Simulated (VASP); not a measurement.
# FeO (Fm-3m) in VASP: single point with r2SCAN

Aim: the single point of FeO with r2SCAN.

All numbers are computed with VASP 6.6.1; they aren't measurements. Logs are shortened: lines on timing, memory, paths and dates and some standing lists are left out, and cuts for length are marked.

## Step 1: The cell of the first run

Symmetry: Fm-3m, No. 225, cubic system. Conventional cell: a = 4.358 Å, b = 4.358 Å, c = 4.358 Å, α = 90.00°, β = 90.00°, γ = 90.00°. Within 2.9 Å of Fe (site symmetry m-3m) lie 6 O at 2.18 Å. O (site symmetry m-3m) has 6 Fe at 2.18 Å within 2.9 Å.

## Step 2: Single point, r2SCAN, collinear spin, ferromagnetic start

The input, POSCAR:

```
FeO
1.0
    4.3584740600      2.1792370300      2.1792370300
    2.1792370300      4.3584740600      2.1792370300
    2.1792370300      2.1792370300      4.3584740600
Fe O
2 2
Direct
    0.0000000000      0.0000000000      0.0000000000
    0.5000000000      0.5000000000      0.5000000000
    0.2500000000      0.2500000000      0.2500000000
    0.7500000000      0.7500000000      0.7500000000
```

The input, INCAR.step1:

```
SYSTEM = FeO
PREC = Accurate ; ENCUT = 660
ISMEAR = -1 ; SIGMA = 0.1
LREAL = .False. ; LASPH = .True.
NELM = 200 ; ISPIN = 2
MAGMOM = 4 4 0 0 ; LMAXMIX = 4
NBANDS = 26 ; GGA = PE
ALGO = Normal ; EDIFF = 1E-5
LWAVE = .True. ; LCHARG = .False.
GGA_COMPAT = .False.
```

The input, INCAR.step2:

```
SYSTEM = FeO
PREC = Accurate ; ENCUT = 660
EDIFF = 1E-6 ; ISMEAR = -1
SIGMA = 0.1 ; LREAL = .False.
LASPH = .True. ; NELM = 200
ALGO = Normal ; ISIF = 2
LWAVE = .False. ; LCHARG = .False.
ISPIN = 2 ; MAGMOM = 4 4 0 0
LORBIT = 11 ; LMAXMIX = 4
METAGGA = R2SCAN ; LMIXTAU = .True.
NBANDS = 26 ; ISTART = 1
GGA_COMPAT = .False.
```

The input, KPOINTS:

```
regular mesh
0
Gamma
  7 7 7
  0 0 0
```

Potentials or basis: VASP PAW PBE potentials, release 64 (Fe, O).

Started as:

```bash
$ cat potpaw_PBE.64/Fe/POTCAR potpaw_PBE.64/O/POTCAR > POTCAR
$ cp INCAR.step1 INCAR
$ mpirun -np 1 vasp_std > vasp.out
$ cp INCAR.step2 INCAR
$ mpirun -np 1 vasp_std > vasp.out
```

OUTCAR:

```text
SYSTEM = FeO
   PREC = Accurate
   ENCUT = 660
   EDIFF = 1E-6
   ISMEAR = -1
   LREAL = .False.
   LASPH = .True.
   NELM = 200
   ISIF = 2
   ISPIN = 2
   LORBIT = 11
   METAGGA = R2SCAN
   ISTART = 1

 ion  position               nearest neighbor table
   1  0.000  0.000  0.000-   4 2.18   4 2.18   4 2.18   3 2.18   3 2.18   3 2.18   2 3.08   2 3.08
                             2 3.08   2 3.08   2 3.08   2 3.08
   2  0.500  0.500  0.500-   3 2.18   3 2.18   3 2.18   4 2.18   4 2.18   4 2.18   1 3.08   1 3.08
                             1 3.08   1 3.08   1 3.08   1 3.08
   3  0.250  0.250  0.250-   1 2.18   1 2.18   1 2.18   2 2.18   2 2.18   2 2.18
   4  0.750  0.750  0.750-   2 2.18   2 2.18   2 2.18   1 2.18   1 2.18   1 2.18

  LATTYP: Found a trigonal (rhomboedric) cell.
 ALAT       =     5.3380187521
 COS(alpha) =     0.8333333333

  Lattice vectors:

 A1 = (   4.3584740600,   2.1792370300,   2.1792370300)
 A2 = (   2.1792370300,   4.3584740600,   2.1792370300)
 A3 = (   2.1792370300,   2.1792370300,   4.3584740600)

Analysis of symmetry for initial positions (statically):
=====================================================================
 Subroutine PRICEL returns following result:

  LATTYP: Found a face centered cubic cell.
 ALAT       =     4.3584740600
[... 12 lines left out ...]
 Subroutine GETGRP returns: Found 12 space group operations
 (whereof 12 operations were pure point group operations)
 out of a pool of 12 trial point group operations.

The static configuration has the point symmetry D_3d.

Analysis of symmetry for dynamics (positions and initial velocities):
=====================================================================
 Subroutine PRICEL returns following result:

  LATTYP: Found a face centered cubic cell.
 ALAT       =     4.3584740600
[... 12 lines left out ...]
 Subroutine GETGRP returns: Found 12 space group operations
 (whereof 12 operations were pure point group operations)
 out of a pool of 12 trial point group operations.

The dynamic configuration has the point symmetry D_3d.

Analysis of structural, dynamic, and magnetic symmetry:
=====================================================================
 Subroutine PRICEL returns following result:

  LATTYP: Found a face centered cubic cell.
 ALAT       =     4.3584740600
[... 12 lines left out ...]
 Subroutine GETGRP returns: Found 12 space group operations
 (whereof 12 operations were pure point group operations)
 out of a pool of 12 trial point group operations.

The overall configuration has the point symmetry D_3d.

 Subroutine INISYM returns: Found 12 space group operations
 (whereof 12 operations are pure point group operations),
 and found     2 'primitive' translations

----------------------------------------------------------------------------------------

                                     Primitive cell

  volume of cell :      20.6987

  direct lattice vectors                    reciprocal lattice vectors
     0.000000000 -2.179237030  2.179237030     0.229438098 -0.229438098  0.229438098
    -2.179237030  0.000000000  2.179237030    -0.229438098  0.229438098  0.229438098
    -2.179237030 -2.179237030  0.000000000    -0.229438098 -0.229438098 -0.229438098

  length of vectors
     3.081906563  3.081906563  3.081906563     0.397398444  0.397398444  0.397398444

  position of ions in fractional coordinates (direct lattice)
     0.000000000  0.000000000  0.000000000
     0.500000000  0.500000000  0.500000000

  ion indices of the primitive-cell ions
   primitive index   ion index
                 1           1
                 2           3

----------------------------------------------------------------------------------------

 KPOINTS: regular mesh

Automatic generation of k-mesh.
 Grid dimensions read from file:
 generate k-points for:    7    7    7

 Generating k-lattice:

  Cartesian coordinates                     Fractional coordinates (reciprocal lattice)
     0.049165307 -0.016388436 -0.016388436     0.142857143  0.000000000  0.000000000
    -0.016388436  0.049165307 -0.016388436     0.000000000  0.142857143  0.000000000
    -0.016388436 -0.016388436  0.049165307     0.000000000  0.000000000  0.142857143

  Length of vectors
     0.054354292  0.054354292  0.054354292

  Shift w.r.t. Gamma in fractional coordinates (k-lattice)
     0.000000000  0.000000000  0.000000000

 Subroutine IBZKPT returns following result:
 ===========================================

 Found     44 irreducible k-points:

 Following reciprocal coordinates:
            Coordinates               Weight
  0.000000  0.000000  0.000000      1.000000
  0.142857 -0.000000 -0.000000      6.000000
  0.285714 -0.000000 -0.000000      6.000000
  0.428571 -0.000000 -0.000000      6.000000
  0.142857  0.142857 -0.000000      6.000000
  0.285714  0.142857 -0.000000     12.000000
[... 16 lines left out ...]
  0.285714  0.285714  0.142857      6.000000
  0.428571  0.285714  0.142857     12.000000
 [... further k-points ...]
   k-points           NKPTS =     44   k-points in BZ     NKDIM =     44   number of bands    NBANDS=     26
   number of dos      NEDOS =    301   number of ions     NIONS =      4
   total plane-waves  NPLWV = 110592
   dimension x,y,z NGX =    48 NGY =   48 NGZ =   48
   dimension x,y,z NGXF=    96 NGYF=   96 NGZF=   96
   ions per type =               2   2
   NGX,Y,Z   is equivalent  to a cutoff of  14.95, 14.95, 14.95 a.u.
   NGXF,Y,Z  is equivalent  to a cutoff of  29.90, 29.90, 29.90 a.u.
 SYSTEM =  FeO
   PREC   = accura    normal or accurate (medium, high low for compatibility)
   ISTART =      1    job   : 0-new  1-cont  2-samecut
   ICHARG =      0    charge: 1-file 2-atom 10-const
   ISPIN  =      2    spin polarized calculation?
   LNONCOLLINEAR =      F non collinear calculations
   LSORBIT =      F    spin-orbit coupling
   LASPH  =      T    aspherical Exc in radial PAW
   ENCUT  =  660.0 eV  48.51 Ry    6.96 a.u.  11.18 11.18 11.18*2*pi/ulx,y,z
   NELM   =    200;   NELMIN=  2; NELMDL=  0     # of ELM steps
   EDIFF  = 0.1E-05   stopping-criterion for ELM
   LREAL  =      F    real-space projection
   EDIFFG = 0.1E-04   stopping-criterion for IOM
   NSW    =      0    number of steps for IOM
   IBRION =     -1    ionic relax: 0-MD 1-quasi-New 2-CG
   NFREE  =      0    steps in history (QN), initial steepest desc. (CG)
   ISIF   =      2    stress and relaxation
   ISYM   =      2    0-nonsym 1-usesym 2-fastsym
   POTIM  = 0.5000    time-step for ionic-motion
   TEBEG  =    0.0;   TEEND  =   0.0 temperature during run
   PSTRESS=    0.0 pullay stress
   NELECT =      28.0000    total number of electrons
   NUPDOWN=      -1.0000    fix difference up-down
   EMIN   =  10.00;   EMAX   =-10.00  energy-range for DOS
   EFERMI =   0.00;   METHOD = LEGACY
   ISMEAR =    -1;   SIGMA  =   0.10  broadening in eV -4-tet -1-fermi 0-gaus
   EFERMI_NEDOS =   21; number of points for ismear=-14 and -15
   IALGO  =     38    algorithm
   IMIX   =      4    mixing-type and parameters
     AMIX     =   0.40;   BMIX     =  1.00
     AMIX_MAG =   1.60;   BMIX_MAG =  1.00
  volume/ion in A,a.u.               =      10.35        69.84
  Fermi-wavevector in a.u.,A,eV,Ry     =   1.437043  2.715617 28.097283  2.065092
  Thomas-Fermi vector in A             =   2.556164
   LORBIT       =     11    0 simple, 1 ext, 2 COOP (PROOUT), +10 PAW based schemes
   METAGGA = R2SCAN    functional components
   LHFCALC =     F    Hartree Fock is set to
   AEXX    =    0.0000 exact exchange contribution
   IVDW    =     0    specifies the selected vdW correction
   LEPSILON=     F    determine dielectric tensor
   LRPA    =     F    only Hartree local field effects (RPA)
 spin polarized calculation
  energy-cutoff  :      660.00
  volume of cell :       41.40
 maximum number of plane-waves:      1617
 NGX is ok and might be reduce to    48

 number of electron      28.0000001 magnetization       8.0067450

 Free energy of the ion-electron system (eV)
  ---------------------------------------------------
  ext. energy  EPLUGINS =         0.00000000
  ---------------------------------------------------
  free energy    TOTEN  =       -45.60733972 eV

  energy without entropy =      -45.51572771  energy(sigma->0) =      -45.56153372

 E-fermi :   6.1801     XC(G=0): -12.5765

 val. band max:        6.1733353188   @ k =   0.4286   0.4286   0.4286
 cond. band min:       6.1819874975   @ k =  -0.1429   0.2857   0.1429
 fundamental gap:      0.0086521787
 Fermi energy:         6.1800844635

 spin component 1

 k-point     1 :       0.0000    0.0000    0.0000
  band No.  band energies     occupation
      1     -15.8439      1.00000
      2     -14.8117      1.00000
      3      -2.9843      1.00000
      4      -1.1859      1.00000
      5      -1.1859      1.00000
      6       1.3478      1.00000
[... 685 lines left out ...]
     25      19.7155      0.00000
     26      20.6381      0.00000

 [... further k-points ...]

 spin component 2

 k-point     1 :       0.0000    0.0000    0.0000
  band No.  band energies     occupation
      1     -15.3127      1.00000
      2     -14.2200      1.00000
      3      -2.1718      1.00000
      4       0.7171      1.00000
      5       0.7171      1.00000
      6       2.4629      1.00000
[... 685 lines left out ...]
     25      21.0178      0.00000
     26      21.8494      0.00000

 [... further k-points ...]

------------------------ aborting loop because EDIFF is reached ----------------------------------------

  FORCE on cell =-STRESS in cart. coord.  units (eV):
  Direction    XX          YY          ZZ          XY          YZ          ZX
  --------------------------------------------------------------------------------------
  -------------------------------------------------------------------------------------
  Total       -3.0160397     -3.0160397     -3.0160397     -0.0096564     -0.0096564     -0.0096564
  in kB     -116.7277838   -116.7277838   -116.7277838     -0.3737236     -0.3737236     -0.3737236
  external PRESSURE =    -116.7277838 kB  Pullay stress =       0.0000000 kB

 VOLUME and BASIS-vectors are now :
 -----------------------------------------------------------------------------
  energy-cutoff  :      660.00
  volume of cell :       41.40
      direct lattice vectors                 reciprocal lattice vectors
     4.358474060  2.179237030  2.179237030     0.344157148 -0.114719049 -0.114719049
     2.179237030  4.358474060  2.179237030    -0.114719049  0.344157148 -0.114719049
     2.179237030  2.179237030  4.358474060    -0.114719049 -0.114719049  0.344157148

 POSITION                                       TOTAL-FORCE (eV/Angst)
 -----------------------------------------------------------------------------------
      0.00000      0.00000      0.00000         0.000000      0.000000      0.000000
      4.35847      4.35847      4.35847         0.000000     -0.000000      0.000000
      2.17924      2.17924      2.17924        -0.000000      0.000000     -0.000000
      6.53771      6.53771      6.53771        -0.000000     -0.000000     -0.000000
 -----------------------------------------------------------------------------------
    total drift:                                0.000000     -0.000000     -0.000000

  FREE ENERGIE OF THE ION-ELECTRON SYSTEM (eV)
  ---------------------------------------------------
  free  energy   TOTEN  =       -45.6073397199 eV

  energy  without entropy=      -45.5157277118  energy(sigma->0) =      -45.56153372

 total charge

# of ion       s       p       d       tot
------------------------------------------
    1        0.270   0.338   6.042   6.651
    2        0.270   0.338   6.042   6.651
    3        1.553   3.465   0.000   5.018
    4        1.553   3.465   0.000   5.018
--------------------------------------------------
tot          3.647   7.606  12.085  23.338

 magnetization (x)

# of ion       s       p       d       tot
------------------------------------------
    1        0.029   0.017   3.645   3.690
    2        0.029   0.017   3.645   3.690
    3        0.030   0.242   0.000   0.272
    4        0.030   0.242   0.000   0.272
--------------------------------------------------
tot          0.117   0.518   7.289   7.923
```

It took 46 min on 1 thread of Oxide Virtual Turin-like, shared host; peak memory 0.47 GiB.

Results:

- Free energy: -45.6073 eV
- Pressure: -11.7 GPa
- Band gap on the k mesh: zero (filled and empty bands overlap)
- Net moment: 8.01 μB per cell
- Site moments: Fe +3.69; O +0.27 μB
- Valence electrons inside the program's atomic spheres: Fe 6.65; O 5.02

Levels at points of the mesh, in eV from the Fermi level:
Spin up:
```tsv
k point	band 15	band 16	band 17	band 18	band 19	band 20	band 21	band 22
(0.00, 0.00, 0.00)	-4.14	-3.50	-1.31	-1.31	-0.19	4.03	8.28	12.52
```
Spin down:
```tsv
k point	band 6	band 7	band 8	band 9	band 10	band 11	band 12	band 13	band 14	band 15
(0.00, 0.00, 0.00)	-3.72	-3.72	-3.72	-0.70	-0.69	-0.69	0.42	0.42	0.58	0.62
```

Caveat: the cell stands under tension; the PAW data sets were made with another functional, which shifts forces and pressure a little; semilocal functionals often make such compounds metallic where correlation or magnetic order opens a gap, which also shifts bond lengths; the run started ferromagnetic, and an antiferromagnetic order may lie lower in energy. With open d or f shells a metallic result of r2SCAN can be an artefact of self-interaction; +U or a hybrid may open a gap.
